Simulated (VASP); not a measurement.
# CdSe (F-43m) in VASP: single point with HSE06

Aim: the single point of CdSe with HSE06.

Program: VASP 6.6.1. These are calculated values, not measurements. Logs are shortened: lines on timing, memory, paths and dates and some standing lists are left out, and cuts for length are marked.

### Step 1. The cell of the first run

Symmetry: F-43m, No. 216, cubic system. The conventional cell has a = 6.008 Å, b = 6.008 Å, c = 6.008 Å, α = 90.00°, β = 90.00°, γ = 90.00°. Within 3.4 Å of Cd (site symmetry -43m) lie 4 Se at 2.60 Å. Se (site symmetry -43m) has 4 Cd at 2.60 Å within 3.4 Å.

### Step 2. Single point, HSE06

The input, POSCAR:

```
CdSe
1.0
    0.0000000000      3.0039651698      3.0039651698
    3.0039651698      0.0000000000      3.0039651698
    3.0039651698      3.0039651698      0.0000000000
Cd Se
1 1
Direct
    0.0000000000      0.0000000000      0.0000000000
    0.2500000000      0.2500000000      0.2500000000
```

The input, INCAR.step1:

```
SYSTEM = CdSe
ALGO = Normal ; EDIFF = 1E-5
ENCUT = 520 ; GGA = PE
ISIF = 2 ; ISMEAR = 0
LASPH = .True. ; LCHARG = .False.
LREAL = .False. ; LWAVE = .True.
NBANDS = 16 ; NELM = 60
PREC = Accurate ; SIGMA = 0.01
```

The input, INCAR.step2:

```
SYSTEM = CdSe
ALGO = Normal ; EDIFF = 1E-6
ENCUT = 520 ; GGA = PE
HFSCREEN = 0.2079 ; ISIF = 2
ISMEAR = 0 ; ISTART = 1
LASPH = .True. ; LCHARG = .False.
LHFCALC = .True. ; LREAL = .False.
LWAVE = .False. ; NBANDS = 16
NELM = 60 ; PREC = Accurate
PRECFOCK = Normal ; SIGMA = 0.01
```

The input, KPOINTS:

```
k-points
0
Gamma
  6 6 6
  0 0 0
```

Potentials or basis: VASP PAW PBE potentials, release 64 (Cd, Se).

On the command line:

```sh
> cat potpaw_PBE.64/Cd/POTCAR potpaw_PBE.64/Se/POTCAR > POTCAR
> cp INCAR.step1 INCAR
> mpirun -np 1 vasp_std > vasp.out
> cp INCAR.step2 INCAR
> mpirun -np 1 vasp_std > vasp.out
```

OUTCAR:

```text
SYSTEM = CdSe
   EDIFF = 1E-6
   ENCUT = 520
   GGA = PE
   HFSCREEN = 0.2079
   ISIF = 2
   ISMEAR = 0
   ISTART = 1
   LASPH = .True.
   LHFCALC = .True.
   LREAL = .False.
   NELM = 60
   PREC = Accurate
   PRECFOCK = Normal

 ion  position               nearest neighbor table
   1  0.000  0.000  0.000-   2 2.60   2 2.60   2 2.60   2 2.60
   2  0.250  0.250  0.250-   1 2.60   1 2.60   1 2.60   1 2.60

  LATTYP: Found a face centered cubic cell.
 ALAT       =     6.0079303396

  Lattice vectors:

 A1 = (   0.0000000000,   3.0039651698,   3.0039651698)
 A2 = (   3.0039651698,   0.0000000000,   3.0039651698)
 A3 = (   3.0039651698,   3.0039651698,   0.0000000000)

Analysis of symmetry for initial positions (statically):
=====================================================================
 Subroutine PRICEL returns:
 Original cell was already a primitive cell.

 Routine SETGRP: Setting up the symmetry group for a
 face centered cubic supercell.

 Subroutine GETGRP returns: Found 24 space group operations
 (whereof 24 operations were pure point group operations)
 out of a pool of 48 trial point group operations.

The static configuration has the point symmetry T_d .

Analysis of symmetry for dynamics (positions and initial velocities):
=====================================================================
 Subroutine PRICEL returns:
 Original cell was already a primitive cell.

 Routine SETGRP: Setting up the symmetry group for a
 face centered cubic supercell.

 Subroutine GETGRP returns: Found 24 space group operations
 (whereof 24 operations were pure point group operations)
 out of a pool of 48 trial point group operations.

The dynamic configuration has the point symmetry T_d .

 Subroutine INISYM returns: Found 24 space group operations
 (whereof 24 operations are pure point group operations),
 and found     1 'primitive' translations

----------------------------------------------------------------------------------------

                                     Primitive cell

  volume of cell :      54.2144

  direct lattice vectors                    reciprocal lattice vectors
     0.000000000  3.003965170  3.003965170    -0.166446670  0.166446670  0.166446670
     3.003965170  0.000000000  3.003965170     0.166446670 -0.166446670  0.166446670
     3.003965170  3.003965170  0.000000000     0.166446670  0.166446670 -0.166446670

  length of vectors
     4.248248284  4.248248284  4.248248284     0.288294090  0.288294090  0.288294090

  position of ions in fractional coordinates (direct lattice)
     0.000000000  0.000000000  0.000000000
     0.250000000  0.250000000  0.250000000

  ion indices of the primitive-cell ions
   primitive index   ion index
                 1           1
                 2           2

----------------------------------------------------------------------------------------

 KPOINTS: k-points

Automatic generation of k-mesh.
 Grid dimensions read from file:
 generate k-points for:    6    6    6

 Generating k-lattice:

  Cartesian coordinates                     Fractional coordinates (reciprocal lattice)
    -0.027741112  0.027741112  0.027741112     0.166666667  0.000000000  0.000000000
     0.027741112 -0.027741112  0.027741112     0.000000000  0.166666667  0.000000000
     0.027741112  0.027741112 -0.027741112     0.000000000  0.000000000  0.166666667

  Length of vectors
     0.048049015  0.048049015  0.048049015

  Shift w.r.t. Gamma in fractional coordinates (k-lattice)
     0.000000000  0.000000000  0.000000000

 Subroutine IBZKPT returns following result:
 ===========================================

 Found     16 irreducible k-points:

 Following reciprocal coordinates:
            Coordinates               Weight
  0.000000  0.000000  0.000000      1.000000
  0.166667  0.000000  0.000000      8.000000
  0.333333  0.000000  0.000000      8.000000
  0.500000  0.000000  0.000000      4.000000
  0.166667  0.166667  0.000000      6.000000
  0.333333  0.166667  0.000000     24.000000
[... 8 lines left out ...]
 -0.333333  0.333333  0.166667     24.000000
 -0.333333  0.500000  0.166667     12.000000
   k-points           NKPTS =     16   k-points in BZ     NKDIM =    216   number of bands    NBANDS=     16
   number of dos      NEDOS =    301   number of ions     NIONS =      2
   total plane-waves  NPLWV =  32768
   dimension x,y,z NGX =    32 NGY =   32 NGZ =   32
   dimension x,y,z NGXF=    64 NGYF=   64 NGZF=   64
   ions per type =               1   1
   NGX,Y,Z   is equivalent  to a cutoff of  12.52, 12.52, 12.52 a.u.
   NGXF,Y,Z  is equivalent  to a cutoff of  25.05, 25.05, 25.05 a.u.
 SYSTEM =  CdSe
   PREC   = accura    normal or accurate (medium, high low for compatibility)
   ISTART =      1    job   : 0-new  1-cont  2-samecut
   ICHARG =      0    charge: 1-file 2-atom 10-const
   ISPIN  =      1    spin polarized calculation?
   LNONCOLLINEAR =      F non collinear calculations
   LSORBIT =      F    spin-orbit coupling
   LASPH  =      T    aspherical Exc in radial PAW
   ENCUT  =  520.0 eV  38.22 Ry    6.18 a.u.   7.90  7.90  7.90*2*pi/ulx,y,z
   NELM   =     60;   NELMIN=  2; NELMDL=  0     # of ELM steps
   EDIFF  = 0.1E-05   stopping-criterion for ELM
   LREAL  =      F    real-space projection
   EDIFFG = 0.1E-04   stopping-criterion for IOM
   NSW    =      0    number of steps for IOM
   IBRION =     -1    ionic relax: 0-MD 1-quasi-New 2-CG
   NFREE  =      0    steps in history (QN), initial steepest desc. (CG)
   ISIF   =      2    stress and relaxation
   ISYM   =      3    0-nonsym 1-usesym 2-fastsym
   POTIM  = 0.5000    time-step for ionic-motion
   TEBEG  =    0.0;   TEEND  =   0.0 temperature during run
   PSTRESS=    0.0 pullay stress
   NELECT =      18.0000    total number of electrons
   NUPDOWN=      -1.0000    fix difference up-down
   EMIN   =  10.00;   EMAX   =-10.00  energy-range for DOS
   EFERMI =   0.00;   METHOD = LEGACY
   ISMEAR =     0;   SIGMA  =   0.01  broadening in eV -4-tet -1-fermi 0-gaus
   EFERMI_NEDOS =   21; number of points for ismear=-14 and -15
   IALGO  =     38    algorithm
   IMIX   =      1    mixing-type and parameters
     AMIX     =   0.40;   BMIX     =  1.00
     AMIX_MAG =   1.60;   BMIX_MAG =  1.00
  volume/ion in A,a.u.               =      27.11       182.93
  Fermi-wavevector in a.u.,A,eV,Ry     =   1.133602  2.142198 17.484228  1.285055
  Thomas-Fermi vector in A             =   2.270305
   LORBIT       =      0    0 simple, 1 ext, 2 COOP (PROOUT), +10 PAW based schemes
   GGA     = PE    functional components
   LHFCALC =     T    Hartree Fock is set to
   PRECFOCK=normal    Normal, Fast or Accurate (Low or Medium for compatibility)
   ENCUT4O =  -1.0   cutoff for four orbital integrals eV
   NKREDX  =     1    reduce k-point grid by
   NKREDY  =     1    reduce k-point grid by
   NKREDZ  =     1    reduce k-point grid by
   AEXX    =    0.2500 exact exchange contribution
   HFSCREEN=    0.2079 screening length (either q_TF or 0.3 A-1)
   HFSCREENC=   0.2079 screening length for correlation (either q_TF or 0.3 A-1)
   ENCUTFOCK=  -1.0 apply spherical cutoff to Coloumb kernel
   IVDW    =     0    specifies the selected vdW correction
   LEPSILON=     F    determine dielectric tensor
   LRPA    =     F    only Hartree local field effects (RPA)
 non-spin polarized calculation
 Gauss-broadening in eV      SIGMA  =   0.01
  energy-cutoff  :      520.00
  volume of cell :       54.21
 maximum number of plane-waves:      1476
  NGX = 24; NGY = 24; NGZ = 24

 number of electron      17.9999992 magnetization

 Free energy of the ion-electron system (eV)
  ---------------------------------------------------
  ext. energy  EPLUGINS =         0.00000000
  ---------------------------------------------------
  free energy    TOTEN  =        -6.79841278 eV

  energy without entropy =       -6.79841278  energy(sigma->0) =       -6.79841278

 E-fermi :   0.6936     XC(G=0):  -7.5239

 val. band max:        0.6404398506   @ k =   0.0000   0.0000   0.0000
 cond. band min:       2.2823159298   @ k =   0.0000   0.0000   0.0000
 fundamental gap:      1.6418760792
 Fermi energy:         0.6936111203

 k-point     1 :       0.0000    0.0000    0.0000
  band No.  band energies     occupation
      1     -13.2920      2.00000
      2      -8.6113      2.00000
      3      -8.6113      2.00000
      4      -8.6113      2.00000
      5      -8.1929      2.00000
      6      -8.1929      2.00000
[... 8 lines left out ...]
     15      12.9911      0.00000
     16      12.9911      0.00000

 k-point     2 :       0.1667    0.0000    0.0000
  band No.  band energies     occupation
      1     -13.1820      2.00000
      2      -8.5797      2.00000
      3      -8.5797      2.00000
      4      -8.5065      2.00000
      5      -8.1941      2.00000
      6      -8.1941      2.00000
[... 8 lines left out ...]
     15      11.9029      0.00000
     16      12.3945      0.00000

 k-point     3 :       0.3333    0.0000    0.0000
  band No.  band energies     occupation
      1     -12.9605      2.00000
      2      -8.5264      2.00000
      3      -8.5264      2.00000
      4      -8.1834      2.00000
      5      -8.1834      2.00000
      6      -8.1515      2.00000
[... 8 lines left out ...]
     15      12.4259      0.00000
     16      12.4259      0.00000

 k-point     4 :       0.5000    0.0000    0.0000
  band No.  band energies     occupation
      1     -12.8501      2.00000
      2      -8.5069      2.00000
      3      -8.5069      2.00000
      4      -8.1694      2.00000
      5      -8.1694      2.00000
      6      -7.8271      2.00000
[... 8 lines left out ...]
     15      14.1980      0.00000
     16      14.1980      0.00000
[... 172 lines left out ...]
 k-point    14 :       0.5000    0.3333    0.1667
  band No.  band energies     occupation
      1     -12.8190      2.00000
      2      -8.4504      2.00000
      3      -8.4396      2.00000
      4      -8.2673      2.00000
      5      -8.1655      2.00000
      6      -7.8881      2.00000
[... 8 lines left out ...]
     15      14.2598      0.00000
     16      15.2292      0.00000

 k-point    15 :      -0.3333    0.3333    0.1667
  band No.  band energies     occupation
      1     -12.7487      2.00000
      2      -8.4413      2.00000
      3      -8.4119      2.00000
      4      -8.2304      2.00000
      5      -8.1823      2.00000
      6      -7.6611      2.00000
[... 8 lines left out ...]
     15      13.9007      0.00000
     16      15.1748      0.00000

 k-point    16 :      -0.3333    0.5000    0.1667
  band No.  band energies     occupation
      1     -12.7144      2.00000
      2      -8.3998      2.00000
      3      -8.3851      2.00000
      4      -8.2661      2.00000
      5      -8.1643      2.00000
      6      -7.6259      2.00000
[... 8 lines left out ...]
     15      14.8663      0.00000
     16      15.0991      0.00000

------------------------ aborting loop because EDIFF is reached ----------------------------------------

  FORCE on cell =-STRESS in cart. coord.  units (eV):
  Direction    XX          YY          ZZ          XY          YZ          ZX
  --------------------------------------------------------------------------------------
  -------------------------------------------------------------------------------------
  Total        1.4116807      1.4116807      1.4116807      0.0000000      0.0000000      0.0000000
  in kB       41.7188552     41.7188552     41.7188552      0.0000000      0.0000000      0.0000000
  external PRESSURE =      41.7188552 kB  Pullay stress =       0.0000000 kB

 VOLUME and BASIS-vectors are now :
 -----------------------------------------------------------------------------
  energy-cutoff  :      520.00
  volume of cell :       54.21
      direct lattice vectors                 reciprocal lattice vectors
     0.000000000  3.003965170  3.003965170    -0.166446670  0.166446670  0.166446670
     3.003965170  0.000000000  3.003965170     0.166446670 -0.166446670  0.166446670
     3.003965170  3.003965170  0.000000000     0.166446670  0.166446670 -0.166446670

 POSITION                                       TOTAL-FORCE (eV/Angst)
 -----------------------------------------------------------------------------------
      0.00000      0.00000      0.00000         0.000000      0.000000      0.000000
      1.50198      1.50198      1.50198        -0.000000     -0.000000     -0.000000
 -----------------------------------------------------------------------------------
    total drift:                                0.000050      0.000044      0.000032

  FREE ENERGIE OF THE ION-ELECTRON SYSTEM (eV)
  ---------------------------------------------------
  free  energy   TOTEN  =        -6.7984127769 eV

  energy  without entropy=       -6.7984127769  energy(sigma->0) =       -6.79841278
```

Run time: 53 min. Hardware: 1 thread of Intel Xeon Platinum 8259CL at 2.50GHz (Skylake/Cascade Lake), shared host; peak memory 0.31 GiB.

Results:

- Free energy: -6.7984 eV
- Pressure: 4.2 GPa
- Band gap on the k mesh: 1.64 eV

Caveat: the cell stands under pressure; the PAW data sets were made with another functional, which shifts forces and pressure a little.
